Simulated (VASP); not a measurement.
ScAlN2, 4 atoms in the cell. The structure is trigonal, space group P3m1 (No. 156). The conventional cell has a = 3.322 Å, b = 3.322 Å, c = 5.167 Å, α = 90.00°, β = 90.00°, γ = 120.00°. Within 2.5 Å of Al (site symmetry 3m) lie 4 N at 1.88 to 1.98 Å. Within 2.7 Å of Sc (site symmetry 3m) lie 4 N at 2.02 to 2.16 Å. N (site symmetry 3m) has 1 Al at 1.88 Å and 3 Sc at 2.02 Å within 2.5 Å. N (site symmetry 3m) has 3 Al at 1.98 Å and 1 Sc at 2.16 Å within 2.6 Å. 

```yaml
Program: VASP 6.6.1
Task: G0W0 quasiparticle levels
Functional: LDA
Potentials_or_basis: VASP PAW LDA potentials, release 64 (Al_GW, Sc_sv_GW, N_GW)
Cutoff: 500 eV
k_mesh: 3 × 3 × 2
Occupations: gaussian, width 0.01 eV
Spin: no spin polarisation
Dipole_correction: no
GW_scheme: G0W0
GW_iterations: 1
Cutoff_of_the_response_function: 60
Frequency_points: 48
Empty_bands: 30
Further_INCAR_settings: ALGO = EVGW0; EDIFF = 1e-08; NBANDS = 42
```

Potentials or basis: VASP PAW LDA potentials, release 64 (Al_GW, Sc_sv_GW, N_GW).

The run is started by

```bash
$ cat potpaw_LDA.64/Al_GW/POTCAR potpaw_LDA.64/Sc_sv_GW/POTCAR potpaw_LDA.64/N_GW/POTCAR > POTCAR
$ cp INCAR.step1 INCAR
$ mpirun -np 1 vasp_std > vasp.out
$ cp INCAR.step2 INCAR
$ mpirun -np 1 vasp_std > vasp.out
$ cp INCAR.step3 INCAR
$ mpirun -np 1 vasp_std > vasp.out
```

Hardware: 1 thread of Intel(R) Xeon(R) 6975P-C (Granite Rapids), on a shared host.

Question: How long does it take, and how much memory?

Answer: Run time: 43 s on 1 thread of Intel(R) Xeon(R) 6975P-C (Granite Rapids), on a shared host, peak memory 0.46 GiB. Counts: k points 6.
